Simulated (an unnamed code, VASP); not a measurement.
**RbCl: VASP beside the unnamed code**

```
Rb Cl
1.0
     0.00000    3.27400    3.27400
     3.27400    0.00000    3.27400
     3.27400    3.27400    0.00000
Rb Cl
1 1
Direct
  0.00000 0.00000 0.00000
  0.50000 0.50000 0.50000
```

Alike in both runs: task single point; functional PBE-based global hybrid with 15 % exact exchange with a share of 0.15 of exact exchange; k mesh 4 × 4 × 4; no spin polarisation.

|  | VASP | unnamed code |
| --- | --- | --- |
| version | VASP 6.6.1 | unnamed code |
| potentials or method | VASP PAW PBE potentials, release 64 (Rb_sv, Cl), cutoff 400 eV | plane waves, PAW |
| occupations | gaussian, width 0.01 eV | fixed |
| valence electrons in the cell | 16 | 16 |

|  | VASP | unnamed code | unnamed code less VASP |
| --- | --- | --- | --- |
| gap on the k mesh at the Fermi level (eV) | 6.27 | 6.27 | -0.005 |

VASP's potentials were made for PBE, not for PBE-based global hybrid with 15 % exact exchange.
